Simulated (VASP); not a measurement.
# Au (Fm-3m) in VASP: relaxation of cell and atoms with PBE

Aim: the relaxation of cell and atoms of Au with PBE.

Everything below comes from runs of VASP 6.6.1. Logs are shortened: lines on timing, memory, paths and dates and some standing lists are left out, and cuts for length are marked.

### Step 1. The cell of the first run

The structure is cubic, space group Fm-3m (No. 225). The conventional cell has a = 4.166 Å, b = 4.166 Å, c = 4.166 Å, α = 90.00°, β = 90.00°, γ = 90.00°. Au (site symmetry m-3m) has 12 Au at 2.95 Å within 3.9 Å.

### Step 2. Relaxation of cell and atoms, PBE

File INCAR:

```
PREC = Accurate
ENCUT = 500
EDIFF = 1E-7
ISMEAR = 0
SIGMA = 0.1
LREAL = F
LASPH = T
NELM = 120
ALGO = Normal
ISIF = 3
LWAVE = F
LCHARG = F
GGA = PE
IBRION = 2
NSW = 100
EDIFFG = -0.002
GGA_COMPAT = F
NELMIN = 4
```

File KPOINTS:

```
Automatic mesh
0
Gamma
  18 18 18
```

File POSCAR:

```
Au
1.0
    0.0000000000      2.0828567328      2.0828567328
    2.0828567328      0.0000000000      2.0828567328
    2.0828567328      2.0828567328      0.0000000000
Au
1
Direct
    0.0000000000      0.0000000000      0.0000000000
```

Potentials or basis: VASP PAW PBE potentials, release 64 (Au).

Command:

```sh
$ cat potpaw_PBE.64/Au/POTCAR > POTCAR
$ mpirun -np 1 vasp_std > vasp.out
```

OUTCAR:

```text
PREC = Accurate
   ENCUT = 500
   EDIFF = 1E-7
   ISMEAR = 0
   LREAL = F
   LASPH = T
   NELM = 120
   ISIF = 3
   GGA = PE
   IBRION = 2
   NSW = 100
   EDIFFG = -0.002
   NELMIN = 4

 ion  position               nearest neighbor table
   1  0.000  0.000  0.000-

  LATTYP: Found a face centered cubic cell.
 ALAT       =     4.1657134656

  Lattice vectors:

 A1 = (   0.0000000000,   2.0828567328,   2.0828567328)
 A2 = (   2.0828567328,   0.0000000000,   2.0828567328)
 A3 = (   2.0828567328,   2.0828567328,   0.0000000000)

Analysis of symmetry for initial positions (statically):
=====================================================================
 Subroutine PRICEL returns:
 Original cell was already a primitive cell.

 Routine SETGRP: Setting up the symmetry group for a
 face centered cubic supercell.

 Subroutine GETGRP returns: Found 48 space group operations
 (whereof 48 operations were pure point group operations)
 out of a pool of 48 trial point group operations.

The static configuration has the point symmetry O_h .

Analysis of symmetry for dynamics (positions and initial velocities):
=====================================================================
 Subroutine PRICEL returns:
 Original cell was already a primitive cell.

 Routine SETGRP: Setting up the symmetry group for a
 face centered cubic supercell.

 Subroutine GETGRP returns: Found 48 space group operations
 (whereof 48 operations were pure point group operations)
 out of a pool of 48 trial point group operations.

The dynamic configuration has the point symmetry O_h .

 Subroutine INISYM returns: Found 48 space group operations
 (whereof 48 operations are pure point group operations),
 and found     1 'primitive' translations

----------------------------------------------------------------------------------------

                                     Primitive cell

  volume of cell :      18.0721

  direct lattice vectors                    reciprocal lattice vectors
     0.000000000  2.082856733  2.082856733    -0.240054917  0.240054917  0.240054917
     2.082856733  0.000000000  2.082856733     0.240054917 -0.240054917  0.240054917
     2.082856733  2.082856733  0.000000000     0.240054917  0.240054917 -0.240054917

  length of vectors
     2.945604240  2.945604240  2.945604240     0.415787313  0.415787313  0.415787313

  position of ions in fractional coordinates (direct lattice)
     0.000000000  0.000000000  0.000000000

  ion indices of the primitive-cell ions
   primitive index   ion index
                 1           1

----------------------------------------------------------------------------------------

 KPOINTS: Automatic mesh

Automatic generation of k-mesh.
 Grid dimensions read from file:
 generate k-points for:   18   18   18

 Generating k-lattice:

  Cartesian coordinates                     Fractional coordinates (reciprocal lattice)
    -0.013336384  0.013336384  0.013336384     0.055555556  0.000000000  0.000000000
     0.013336384 -0.013336384  0.013336384     0.000000000  0.055555556  0.000000000
     0.013336384  0.013336384 -0.013336384     0.000000000  0.000000000  0.055555556

  Length of vectors
     0.023099295  0.023099295  0.023099295

  Shift w.r.t. Gamma in fractional coordinates (k-lattice)
     0.000000000  0.000000000  0.000000000

 Subroutine IBZKPT returns following result:
 ===========================================

 Found    195 irreducible k-points:

 Following reciprocal coordinates:
            Coordinates               Weight
  0.000000  0.000000  0.000000      1.000000
  0.055556  0.000000  0.000000      8.000000
  0.111111  0.000000  0.000000      8.000000
  0.166667  0.000000  0.000000      8.000000
  0.222222  0.000000  0.000000      8.000000
  0.277778  0.000000  0.000000      8.000000
[... 16 lines left out ...]
 -0.277778  0.055556  0.000000     24.000000
 -0.222222  0.055556  0.000000     24.000000
 [... further k-points ...]
   k-points           NKPTS =    195   k-points in BZ     NKDIM =    195   number of bands    NBANDS=      9
   number of dos      NEDOS =    301   number of ions     NIONS =      1
   total plane-waves  NPLWV =  13824
   dimension x,y,z NGX =    24 NGY =   24 NGZ =   24
   dimension x,y,z NGXF=    48 NGYF=   48 NGZF=   48
   ions per type =               1
   NGX,Y,Z   is equivalent  to a cutoff of  13.55, 13.55, 13.55 a.u.
   NGXF,Y,Z  is equivalent  to a cutoff of  27.09, 27.09, 27.09 a.u.
 SYSTEM =  unknown system
   PREC   = accura    normal or accurate (medium, high low for compatibility)
   ISTART =      0    job   : 0-new  1-cont  2-samecut
   ICHARG =      2    charge: 1-file 2-atom 10-const
   ISPIN  =      1    spin polarized calculation?
   LNONCOLLINEAR =      F non collinear calculations
   LSORBIT =      F    spin-orbit coupling
   LASPH  =      T    aspherical Exc in radial PAW
   ENCUT  =  500.0 eV  36.75 Ry    6.06 a.u.   5.37  5.37  5.37*2*pi/ulx,y,z
   NELM   =    120;   NELMIN=  4; NELMDL= -5     # of ELM steps
   EDIFF  = 0.1E-06   stopping-criterion for ELM
   LREAL  =      F    real-space projection
   EDIFFG = -.2E-02   stopping-criterion for IOM
   NSW    =    100    number of steps for IOM
   IBRION =      2    ionic relax: 0-MD 1-quasi-New 2-CG
   NFREE  =      1    steps in history (QN), initial steepest desc. (CG)
   ISIF   =      3    stress and relaxation
   ISYM   =      2    0-nonsym 1-usesym 2-fastsym
   POTIM  = 0.5000    time-step for ionic-motion
   TEBEG  =    0.0;   TEEND  =   0.0 temperature during run
   PSTRESS=    0.0 pullay stress
   NELECT =      11.0000    total number of electrons
   NUPDOWN=      -1.0000    fix difference up-down
   EMIN   =  10.00;   EMAX   =-10.00  energy-range for DOS
   EFERMI =   0.00;   METHOD = LEGACY
   ISMEAR =     0;   SIGMA  =   0.10  broadening in eV -4-tet -1-fermi 0-gaus
   EFERMI_NEDOS =   21; number of points for ismear=-14 and -15
   IALGO  =     38    algorithm
   IMIX   =      4    mixing-type and parameters
     AMIX     =   0.40;   BMIX     =  1.00
     AMIX_MAG =   1.60;   BMIX_MAG =  1.00
  volume/ion in A,a.u.               =      18.07       121.96
  Fermi-wavevector in a.u.,A,eV,Ry     =   1.387404  2.621814 26.189723  1.924890
  Thomas-Fermi vector in A             =   2.511628
   LORBIT       =      0    0 simple, 1 ext, 2 COOP (PROOUT), +10 PAW based schemes
   GGA     = PE    functional components
   LHFCALC =     F    Hartree Fock is set to
   AEXX    =    0.0000 exact exchange contribution
   IVDW    =     0    specifies the selected vdW correction
   LEPSILON=     F    determine dielectric tensor
   LRPA    =     F    only Hartree local field effects (RPA)
 conjugate gradient relaxation of ions
 non-spin polarized calculation
 Gauss-broadening in eV      SIGMA  =   0.10
  energy-cutoff  :      500.00
  volume of cell :       18.07
 maximum number of plane-waves:       473
 NGX is ok and might be reduce to    24

--------------------------------------- Ionic step        1  -------------------------------------------

 number of electron      11.0000001 magnetization

 Free energy of the ion-electron system (eV)
  ---------------------------------------------------
  ext. energy  EPLUGINS =         0.00000000
  ---------------------------------------------------
  free energy    TOTEN  =        -3.22206842 eV

  energy without entropy =       -3.22081037  energy(sigma->0) =       -3.22143939

------------------------ aborting loop because EDIFF is reached ----------------------------------------

  FORCE on cell =-STRESS in cart. coord.  units (eV):
  Direction    XX          YY          ZZ          XY          YZ          ZX
  --------------------------------------------------------------------------------------
  -------------------------------------------------------------------------------------
  Total       -0.1134463     -0.1134463     -0.1134463      0.0000000     -0.0000000      0.0000000
  in kB      -10.0575630    -10.0575630    -10.0575630      0.0000000     -0.0000000      0.0000000
  external PRESSURE =     -10.0575630 kB  Pullay stress =       0.0000000 kB

 VOLUME and BASIS-vectors are now :
 -----------------------------------------------------------------------------
  energy-cutoff  :      500.00
  volume of cell :       18.07
      direct lattice vectors                 reciprocal lattice vectors
     0.000000000  2.082856733  2.082856733    -0.240054917  0.240054917  0.240054917
     2.082856733  0.000000000  2.082856733     0.240054917 -0.240054917  0.240054917
     2.082856733  2.082856733  0.000000000     0.240054917  0.240054917 -0.240054917
[... 36 lines left out ...]
 POSITION                                       TOTAL-FORCE (eV/Angst)
 -----------------------------------------------------------------------------------
      2.07146      2.07146      4.14291         0.000000     -0.000000     -0.000000
 -----------------------------------------------------------------------------------
    total drift:                               -0.000000     -0.000000     -0.000000

  FREE ENERGIE OF THE ION-ELECTRON SYSTEM (eV)
  ---------------------------------------------------
  free  energy   TOTEN  =        -3.2218196124 eV

  energy  without entropy=       -3.2205359078  energy(sigma->0) =       -3.22117776

--------------------------------------- Ionic step        3  -------------------------------------------

 number of electron      11.0000002 magnetization

 Free energy of the ion-electron system (eV)
  ---------------------------------------------------
  ext. energy  EPLUGINS =         0.00000000
  ---------------------------------------------------
  free energy    TOTEN  =        -3.22248873 eV

  energy without entropy =       -3.22121948  energy(sigma->0) =       -3.22185411

 E-fermi :   8.5939     XC(G=0): -12.4108

 val. band max:        8.5790682242   @ k =   0.5000   0.2778   0.1111
 cond. band min:       8.6219759025   @ k =   0.5000   0.1667   0.0556
 fundamental gap:      0.0429076783
 Fermi energy:         8.5938791471

 k-point     1 :       0.0000    0.0000    0.0000
  band No.  band energies     occupation
      1      -0.6834      2.00000
      2       4.2156      2.00000
      3       4.2156      2.00000
      4       4.2156      2.00000
      5       5.5984      2.00000
      6       5.5984      2.00000
      7      23.2210      0.00000
      8      26.9246      0.00000
      9      26.9246      0.00000

 k-point     2 :       0.0556    0.0000    0.0000
  band No.  band energies     occupation
      1      -0.5803      2.00000
      2       4.1836      2.00000
      3       4.2502      2.00000
      4       4.2502      2.00000
      5       5.5831      2.00000
      6       5.5831      2.00000
      7      23.3335      0.00000
      8      26.2075      0.00000
      9      27.0369      0.00000
[... 253 lines left out ...]
 k-point    24 :      -0.2222    0.0556    0.0000
  band No.  band energies     occupation
      1       1.0400      2.00000
      2       3.9852      2.00000
      3       4.4991      2.00000
      4       4.5315      2.00000
      5       5.5187      2.00000
      6       5.9582      2.00000
      7      19.8867      0.00000
      8      24.1369      0.00000
      9      26.6769      0.00000

 [... further k-points ...]

------------------------ aborting loop because EDIFF is reached ----------------------------------------

  FORCE on cell =-STRESS in cart. coord.  units (eV):
  Direction    XX          YY          ZZ          XY          YZ          ZX
  --------------------------------------------------------------------------------------
  -------------------------------------------------------------------------------------
  Total        0.0012274      0.0012274      0.0012274     -0.0000000     -0.0000000     -0.0000000
  in kB        0.1096204      0.1096204      0.1096204     -0.0000000     -0.0000000     -0.0000000
  external PRESSURE =       0.1096204 kB  Pullay stress =       0.0000000 kB

 VOLUME and BASIS-vectors are now :
 -----------------------------------------------------------------------------
  energy-cutoff  :      500.00
  volume of cell :       17.94
      direct lattice vectors                 reciprocal lattice vectors
    -0.000000000  2.077769595  2.077769595    -0.240642659  0.240642659  0.240642659
     2.077769595 -0.000000000  2.077769595     0.240642659 -0.240642659  0.240642659
     2.077769595  2.077769595 -0.000000000     0.240642659  0.240642659 -0.240642659

 POSITION                                       TOTAL-FORCE (eV/Angst)
 -----------------------------------------------------------------------------------
      0.00000      0.00000     -0.00000         0.000000     -0.000000     -0.000000
 -----------------------------------------------------------------------------------
    total drift:                               -0.000000      0.000000     -0.000000

  FREE ENERGIE OF THE ION-ELECTRON SYSTEM (eV)
  ---------------------------------------------------
  free  energy   TOTEN  =        -3.2224887342 eV

  energy  without entropy=       -3.2212194814  energy(sigma->0) =       -3.22185411

 reached required accuracy - stopping structural energy minimisation
```

Wall time 41 s (1 thread of Intel Xeon (Emerald Rapids), shared host); peak memory 0.17 GiB.

What came out:

- Free energy: -3.2225 eV
- Relaxed volume: 17.94 Å³/atom
- Relaxed cell: a = 2.938 Å, b = 2.938 Å, c = 2.938 Å, α = 60.00°, β = 60.00°, γ = 60.00°
- Space group after relaxing (to 0.1 Å): Fm-3m (No. 225)
- Energy gained by relaxing: 0.4 meV/atom
- Ionic steps: 3
- Pressure after relaxing: 0.0 GPa
- Band gap on the k mesh: zero (an odd number of electrons rules out a gap without spin polarisation)

Step by step:
| step | energy change (eV) | largest force (eV/Å) | pressure (GPa) | volume (Å³) |
| --- | --- | --- | --- | --- |
| 1 | 0.0000 | 0.0000 | -1.01 | 18.07 |
| 2 | 0.0002 | 0.0000 | 1.34 | 17.78 |
| 3 | -0.0004 | 0.0000 | 0.01 | 17.94 |

Final structure:
```
Au
1.0
     0.00000    2.07777    2.07777
     2.07777    0.00000    2.07777
     2.07777    2.07777    0.00000
Au
1
Direct
  0.00000 0.00000 0.00000
```

Levels at points of the mesh, in eV from the Fermi level:
```csv
k point,band 3,band 4,band 5,band 6,band 7,band 8,band 9
"(0.00, 0.00, 0.00)",-4.38,-4.38,-3.00,-3.00,14.63,18.33,18.33
"(0.50, 0.00, 0.00)",-4.41,-1.90,-1.90,-0.67,2.85,14.07,16.79
"(0.50, 0.50, 0.00)",-1.94,-1.61,-1.61,1.21,5.41,9.91,9.91
```

Caveat: spin-orbit coupling is left out, which moves the levels of the heavy elements.

The gap in the log of VASP goes by the Fermi energy; the results here count the filled bands.